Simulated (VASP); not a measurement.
Runs of VASP 6.6.1 on CdTe. The structure is that of space group Cmcm (No. 63), or close to it. The cells are those of the table. 

| task | cell | cutoff (eV) | gap on the mesh (eV) | pressure (GPa) | largest force (eV/Å) |
| --- | --- | --- | --- | --- | --- |
| electric field gradients | a = 4.399, b = 4.399, c = 6.091 Å, angles 90.0, 90.0, 90.5°, 4 atoms | 400 | none | -4.1 | 0.07 |
| electric field gradients | a = 4.312, b = 4.312, c = 6.091 Å, angles 90.0, 90.0, 90.5°, 4 atoms | 520 | none | -2.2 | 0.06 |
| single point | a = 4.399, b = 4.399, c = 6.091 Å, angles 90.0, 90.0, 90.5°, 4 atoms | 520 | none | -3.8 | 0.07 |
| single point | a = 4.486, b = 4.486, c = 6.091 Å, angles 90.0, 90.0, 90.5°, 4 atoms | 520 | none | (b) | 0.10 |
| single point | a = 4.269, b = 4.269, c = 6.091 Å, angles 90.0, 90.0, 90.5°, 4 atoms | 520 | none | -1.2 | 0.08 |
| electric field gradients | a = 4.356, b = 4.356, c = 5.908 Å, angles 90.0, 90.0, 90.5°, 4 atoms | 520 | none | (a) | 0.02 |

Alike in all rows: level PBEsol; potentials or basis VASP PAW PBE potentials, release 64 (Cd, Te); no spin polarisation; k mesh 9 × 9 × 6; smearing fermi-dirac 0.05 eV.

Problem. Estimate the missing entries.

Solution. (a) -1.6; (b) -5.0.

Caveats: the PAW data sets were made with another functional, which shifts forces and pressure a little; spin-orbit coupling is left out, which moves the levels of the heavy elements; the cell stands under tension (at least some runs).

A k mesh can miss the band edges, and the runs leave out spin-orbit coupling on Cd, Te.

A gap of «none» marks levels without a gap at the run's occupations.

Run times: 6 timed runs behind this (inputs of 4 atoms) took 1.7 to 4.3 min of wall time each (median 2 min), on one MPI rank of Intel Xeon 6975P-C (Granite Rapids) or virtual AMD Turin. Launch command: `mpirun -np 1 vasp_std > vasp.out`. The hosts were shared with other jobs.
